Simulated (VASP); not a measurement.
# Al2Pt (Fm-3m) in VASP: further runs

The runs below take Al2Pt through single point, relaxation of cell and atoms, with PBE.

Program: VASP 6.6.1. These are calculated values, not measurements. Logs are shortened: lines on timing, memory, paths and dates and some standing lists are left out, and cuts for length are marked.

**1. The cell of the first run**

Symmetry: Fm-3m, No. 225, cubic system. Conventional cell: a = 5.947 Å, b = 5.947 Å, c = 5.947 Å, α = 90.00°, β = 90.00°, γ = 90.00°. Within 3.4 Å of Al (site symmetry -43m) lie 4 Pt at 2.58 Å and 6 Al at 2.97 Å. Within 3.4 Å of Pt (site symmetry m-3m) lie 8 Al at 2.58 Å.

**2. Single point, PBE**

INCAR

```
ALGO = Normal
EDIFF = 1E-6
ENCUT = 500
GGA = PE
GGA_COMPAT = False
ISIF = 2
ISMEAR = -1
LASPH = True
LCHARG = True
LELF = True
LREAL = False
LVHAR = True
LWAVE = False
NBANDS = 15
NELM = 120
PREC = Accurate
SIGMA = 0.05
```

KPOINTS

```
k-points
0
Gamma
  11 11 11
```

POSCAR

```
Al2Pt
1.0
    0.0000000000      2.9735292328      2.9735292328
    2.9735292328      0.0000000000      2.9735292328
    2.9735292328      2.9735292328      0.0000000000
Al Pt
2 1
Direct
    0.2500000000      0.2500000000      0.2500000000
    0.7500000000      0.7500000000      0.7500000000
    0.0000000000      0.0000000000      0.0000000000
```

Potentials or basis: VASP PAW PBE potentials, release 64 (Al, Pt).

Command:

```sh
$ cat potpaw_PBE.64/Al/POTCAR potpaw_PBE.64/Pt/POTCAR > POTCAR
$ mpirun -np 1 vasp_std > vasp.out
```

OUTCAR:

```text
EDIFF = 1E-6
   ENCUT = 500
   GGA = PE
   ISIF = 2
   ISMEAR = -1
   LASPH = True
   LREAL = False
   NELM = 120
   PREC = Accurate

 ion  position               nearest neighbor table
   1  0.250  0.250  0.250-   3 2.58   3 2.58   3 2.58   3 2.58   2 2.97   2 2.97   2 2.97   2 2.97
                             2 2.97   2 2.97
   2  0.750  0.750  0.750-   3 2.58   3 2.58   3 2.58   3 2.58   1 2.97   1 2.97   1 2.97   1 2.97
                             1 2.97   1 2.97
   3  0.000  0.000  0.000-   2 2.58   2 2.58   2 2.58   1 2.58   1 2.58   1 2.58   2 2.58   1 2.58

  LATTYP: Found a face centered cubic cell.
 ALAT       =     5.9470584656

  Lattice vectors:

 A1 = (   0.0000000000,   2.9735292328,   2.9735292328)
 A2 = (   2.9735292328,   0.0000000000,   2.9735292328)
 A3 = (   2.9735292328,   2.9735292328,   0.0000000000)

Analysis of symmetry for initial positions (statically):
=====================================================================
 Subroutine PRICEL returns:
 Original cell was already a primitive cell.

 Routine SETGRP: Setting up the symmetry group for a
 face centered cubic supercell.

 Subroutine GETGRP returns: Found 48 space group operations
 (whereof 48 operations were pure point group operations)
 out of a pool of 48 trial point group operations.

The static configuration has the point symmetry O_h .

Analysis of symmetry for dynamics (positions and initial velocities):
=====================================================================
 Subroutine PRICEL returns:
 Original cell was already a primitive cell.

 Routine SETGRP: Setting up the symmetry group for a
 face centered cubic supercell.

 Subroutine GETGRP returns: Found 48 space group operations
 (whereof 48 operations were pure point group operations)
 out of a pool of 48 trial point group operations.

The dynamic configuration has the point symmetry O_h .

 Subroutine INISYM returns: Found 48 space group operations
 (whereof 48 operations are pure point group operations),
 and found     1 'primitive' translations

----------------------------------------------------------------------------------------

                                     Primitive cell

  volume of cell :      52.5832

  direct lattice vectors                    reciprocal lattice vectors
     0.000000000  2.973529233  2.973529233    -0.168150356  0.168150356  0.168150356
     2.973529233  0.000000000  2.973529233     0.168150356 -0.168150356  0.168150356
     2.973529233  2.973529233  0.000000000     0.168150356  0.168150356 -0.168150356

  length of vectors
     4.205205369  4.205205369  4.205205369     0.291244960  0.291244960  0.291244960

  position of ions in fractional coordinates (direct lattice)
     0.250000000  0.250000000  0.250000000
     0.750000000  0.750000000  0.750000000
     0.000000000  0.000000000  0.000000000

  ion indices of the primitive-cell ions
   primitive index   ion index
                 1           1
                 2           2
                 3           3

----------------------------------------------------------------------------------------

 KPOINTS: k-points

Automatic generation of k-mesh.
 Grid dimensions read from file:
 generate k-points for:   11   11   11

 Generating k-lattice:

  Cartesian coordinates                     Fractional coordinates (reciprocal lattice)
    -0.015286396  0.015286396  0.015286396     0.090909091  0.000000000  0.000000000
     0.015286396 -0.015286396  0.015286396     0.000000000  0.090909091  0.000000000
     0.015286396  0.015286396 -0.015286396     0.000000000  0.000000000  0.090909091

  Length of vectors
     0.026476815  0.026476815  0.026476815

  Shift w.r.t. Gamma in fractional coordinates (k-lattice)
     0.000000000  0.000000000  0.000000000

 Subroutine IBZKPT returns following result:
 ===========================================

 Found     56 irreducible k-points:

 Following reciprocal coordinates:
            Coordinates               Weight
  0.000000  0.000000  0.000000      1.000000
  0.090909  0.000000  0.000000      8.000000
  0.181818  0.000000  0.000000      8.000000
  0.272727  0.000000  0.000000      8.000000
  0.363636  0.000000  0.000000      8.000000
  0.454545  0.000000  0.000000      8.000000
[... 16 lines left out ...]
 -0.272727  0.181818  0.000000     24.000000
 -0.181818  0.181818  0.000000     12.000000
 [... further k-points ...]
   k-points           NKPTS =     56   k-points in BZ     NKDIM =     56   number of bands    NBANDS=     15
   number of dos      NEDOS =    301   number of ions     NIONS =      3
   total plane-waves  NPLWV =  32768
   dimension x,y,z NGX =    32 NGY =   32 NGZ =   32
   dimension x,y,z NGXF=    64 NGYF=   64 NGZF=   64
   ions per type =               2   1
   NGX,Y,Z   is equivalent  to a cutoff of  12.65, 12.65, 12.65 a.u.
   NGXF,Y,Z  is equivalent  to a cutoff of  25.30, 25.30, 25.30 a.u.
 SYSTEM =  unknown system
   PREC   = accura    normal or accurate (medium, high low for compatibility)
   ISTART =      0    job   : 0-new  1-cont  2-samecut
   ICHARG =      2    charge: 1-file 2-atom 10-const
   ISPIN  =      1    spin polarized calculation?
   LNONCOLLINEAR =      F non collinear calculations
   LSORBIT =      F    spin-orbit coupling
   LASPH  =      T    aspherical Exc in radial PAW
   ENCUT  =  500.0 eV  36.75 Ry    6.06 a.u.   7.67  7.67  7.67*2*pi/ulx,y,z
   NELM   =    120;   NELMIN=  2; NELMDL= -5     # of ELM steps
   EDIFF  = 0.1E-05   stopping-criterion for ELM
   LREAL  =      F    real-space projection
   EDIFFG = 0.1E-04   stopping-criterion for IOM
   NSW    =      0    number of steps for IOM
   IBRION =     -1    ionic relax: 0-MD 1-quasi-New 2-CG
   NFREE  =      0    steps in history (QN), initial steepest desc. (CG)
   ISIF   =      2    stress and relaxation
   ISYM   =      2    0-nonsym 1-usesym 2-fastsym
   POTIM  = 0.5000    time-step for ionic-motion
   TEBEG  =    0.0;   TEEND  =   0.0 temperature during run
   PSTRESS=    0.0 pullay stress
   NELECT =      16.0000    total number of electrons
   NUPDOWN=      -1.0000    fix difference up-down
   EMIN   =  10.00;   EMAX   =-10.00  energy-range for DOS
   EFERMI =   0.00;   METHOD = LEGACY
   ISMEAR =    -1;   SIGMA  =   0.05  broadening in eV -4-tet -1-fermi 0-gaus
   EFERMI_NEDOS =   21; number of points for ismear=-14 and -15
   IALGO  =     38    algorithm
   IMIX   =      4    mixing-type and parameters
     AMIX     =   0.40;   BMIX     =  1.00
     AMIX_MAG =   1.60;   BMIX_MAG =  1.00
  volume/ion in A,a.u.               =      17.53       118.28
  Fermi-wavevector in a.u.,A,eV,Ry     =   1.101115  2.080805 16.496437  1.212454
  Thomas-Fermi vector in A             =   2.237537
   LORBIT       =      0    0 simple, 1 ext, 2 COOP (PROOUT), +10 PAW based schemes
   GGA     = PE    functional components
   LHFCALC =     F    Hartree Fock is set to
   AEXX    =    0.0000 exact exchange contribution
   IVDW    =     0    specifies the selected vdW correction
   LEPSILON=     F    determine dielectric tensor
   LRPA    =     F    only Hartree local field effects (RPA)
 non-spin polarized calculation
  energy-cutoff  :      500.00
  volume of cell :       52.58
 maximum number of plane-waves:      1363
   NGX = 15   NGY = 15   NGZ = 15

 number of electron      16.0000000 magnetization

 Free energy of the ion-electron system (eV)
  ---------------------------------------------------
  ext. energy  EPLUGINS =         0.00000000
  ---------------------------------------------------
  free energy    TOTEN  =       -16.25611775 eV

  energy without entropy =      -16.24534787  energy(sigma->0) =      -16.25073281

 E-fermi :   7.6627     XC(G=0): -10.6193

 val. band max:        7.6580230900   @ k =  -0.1818   0.1818   0.0000
 cond. band min:       7.6672583020   @ k =   0.4545   0.1818   0.0000
 fundamental gap:      0.0092352119
 Fermi energy:         7.6627361835

 k-point     1 :       0.0000    0.0000    0.0000
  band No.  band energies     occupation
      1      -2.4163      2.00000
      2       2.7262      2.00000
      3       2.7262      2.00000
      4       2.7262      2.00000
      5       4.0608      2.00000
      6       4.0608      2.00000
      7      10.4943      0.00000
      8      11.4889      0.00000
      9      11.4889      0.00000
     10      11.4889      0.00000
     11      12.9849      0.00000
     12      12.9849      0.00000
     13      12.9849      0.00000
     14      13.9504      0.00000
     15      13.9504      0.00000

 k-point     2 :       0.0909    0.0000    0.0000
  band No.  band energies     occupation
      1      -2.3041      2.00000
      2       2.6571      2.00000
      3       2.7639      2.00000
      4       2.7639      2.00000
      5       4.0476      2.00000
      6       4.0476      2.00000
      7       9.9774      0.00000
      8      10.7713      0.00000
      9      11.1509      0.00000
     10      11.1509      0.00000
     11      13.3636      0.00000
     12      13.3636      0.00000
     13      13.6651      0.00000
     14      13.7350      0.00000
     15      13.7350      0.00000

 k-point     3 :       0.1818    0.0000    0.0000
  band No.  band energies     occupation
      1      -1.9737      2.00000
      2       2.4762      2.00000
      3       2.8597      2.00000
      4       2.8597      2.00000
      5       4.0294      2.00000
      6       4.0294      2.00000
      7       8.1313      0.00017
      8      10.4826      0.00000
      9      10.4826      0.00000
     10      11.0641      0.00000
     11      13.2916      0.00000
     12      13.3280      0.00000
     13      13.3280      0.00000
     14      14.1932      0.00000
     15      14.1932      0.00000

 k-point     4 :       0.2727    0.0000    0.0000
  band No.  band energies     occupation
      1      -1.4490      2.00000
      2       2.2360      2.00000
      3       2.9637      2.00000
      4       2.9637      2.00000
      5       4.0573      2.00000
      6       4.0573      2.00000
      7       6.3959      2.00000
      8       9.7546      0.00000
      9       9.7546      0.00000
     10      11.3749      0.00000
     11      12.9562      0.00000
     12      13.0258      0.00000
     13      13.0258      0.00000
     14      15.1959      0.00000
     15      15.1959      0.00000
[... 307 lines left out ...]
 k-point    22 :      -0.3636    0.1818    0.0000
  band No.  band energies     occupation
      1       0.0191      2.00000
      2       1.8060      2.00000
      3       2.9255      2.00000
      4       3.2841      2.00000
      5       3.9326      2.00000
      6       4.0230      2.00000
      7       4.7336      2.00000
      8       6.9219      2.00000
      9       8.5726      0.00000
     10      11.2162      0.00000
     11      13.2463      0.00000
     12      13.5444      0.00000
     13      14.7934      0.00000
     14      16.1624      0.00000
     15      16.3073      0.00000

 k-point    23 :      -0.2727    0.1818    0.0000
  band No.  band energies     occupation
      1      -0.6409      2.00000
      2       2.0102      2.00000
      3       2.9456      2.00000
      4       3.2334      2.00000
      5       3.8557      2.00000
      6       4.2507      2.00000
      7       5.4283      2.00000
      8       7.0722      1.99999
      9       9.3236      0.00000
     10      11.5073      0.00000
     11      13.1057      0.00000
     12      13.1643      0.00000
     13      14.6867      0.00000
     14      15.0022      0.00000
     15      15.7312      0.00000

 k-point    24 :      -0.1818    0.1818    0.0000
  band No.  band energies     occupation
      1      -1.2626      2.00000
      2       2.1926      2.00000
      3       2.9484      2.00000
      4       3.0919      2.00000
      5       3.8382      2.00000
      6       4.2196      2.00000
      7       6.6144      2.00000
      8       7.6580      1.04710
      9      10.1472      0.00000
     10      11.9509      0.00000
     11      12.4076      0.00000
     12      13.1123      0.00000
     13      14.0688      0.00000
     14      14.3425      0.00000
     15      15.4027      0.00000

 [... further k-points ...]

------------------------ aborting loop because EDIFF is reached ----------------------------------------

  FORCE on cell =-STRESS in cart. coord.  units (eV):
  Direction    XX          YY          ZZ          XY          YZ          ZX
  --------------------------------------------------------------------------------------
  -------------------------------------------------------------------------------------
  Total       -0.0568931     -0.0568931     -0.0568931     -0.0000000     -0.0000000      0.0000000
  in kB       -1.7334995     -1.7334995     -1.7334995     -0.0000000     -0.0000000      0.0000000
  external PRESSURE =      -1.7334995 kB  Pullay stress =       0.0000000 kB

 VOLUME and BASIS-vectors are now :
 -----------------------------------------------------------------------------
  energy-cutoff  :      500.00
  volume of cell :       52.58
      direct lattice vectors                 reciprocal lattice vectors
     0.000000000  2.973529233  2.973529233    -0.168150356  0.168150356  0.168150356
     2.973529233  0.000000000  2.973529233     0.168150356 -0.168150356  0.168150356
     2.973529233  2.973529233  0.000000000     0.168150356  0.168150356 -0.168150356

 POSITION                                       TOTAL-FORCE (eV/Angst)
 -----------------------------------------------------------------------------------
      1.48676      1.48676      1.48676         0.000000     -0.000000      0.000000
      4.46029      4.46029      4.46029        -0.000000      0.000000     -0.000000
      0.00000      0.00000      0.00000        -0.000000      0.000000      0.000000
 -----------------------------------------------------------------------------------
    total drift:                                0.000000     -0.000000      0.000000

  FREE ENERGIE OF THE ION-ELECTRON SYSTEM (eV)
  ---------------------------------------------------
  free  energy   TOTEN  =       -16.2561177482 eV

  energy  without entropy=      -16.2453478688  energy(sigma->0) =      -16.25073281
```

Wall time 34 s (1 thread of AMD EPYC 7R13 (Zen 3), shared host); peak memory 0.17 GiB.

Results:

| Property | Result |
| --- | --- |
| Free energy | -16.2561 eV |
| Pressure | -0.2 GPa |
| Band gap on the k mesh | zero (bands 8 and 9 overlap by 5.28 eV) |

Caveat: spin-orbit coupling is left out, which moves the levels of the heavy elements.

**3. Single point, PBE**

INCAR

```
SYSTEM = Al2Pt
ALGO = Normal
EDIFF = 1E-6
ENCUT = 500
GGA = PE
GGA_COMPAT = .False.
ISIF = 2
ISMEAR = -1
LASPH = .True.
LCHARG = .True.
LELF = .True.
LREAL = .False.
LVHAR = .True.
LWAVE = .False.
NBANDS = 15
NELM = 120
PREC = Accurate
SIGMA = 0.05
```

KPOINTS

```
k-points
0
Gamma
  11 11 11
  0 0 0
```

POSCAR is that of step 2.

Potentials or basis: VASP PAW PBE potentials, release 64 (Al, Pt).

Command:

```sh
$ cat potpaw_PBE.64/Al/POTCAR potpaw_PBE.64/Pt/POTCAR > POTCAR
$ mpirun -np 1 vasp_std > vasp.out
```

Wall time 32 s (1 thread of AMD EPYC 7R13 (Zen 3), shared host); peak memory 0.17 GiB.

The run converged. Its results:

| Property | Result |
| --- | --- |
| Free energy | -16.2561 eV |
| Pressure | -0.2 GPa |
| Band gap on the k mesh | zero (bands 8 and 9 overlap by 5.28 eV) |

Levels at points of the mesh, in eV from the Fermi level:
| k point | band 5 | band 6 | band 7 | band 8 | band 9 | band 10 | band 11 | band 12 |
| --- | --- | --- | --- | --- | --- | --- | --- | --- |
| (0.00, 0.00, 0.00) | -3.60 | -3.60 | 2.83 | 3.83 | 3.83 | 3.83 | 5.32 | 5.32 |

Caveat: spin-orbit coupling is left out, which moves the levels of the heavy elements.

(Continued in part 2 of 2.)
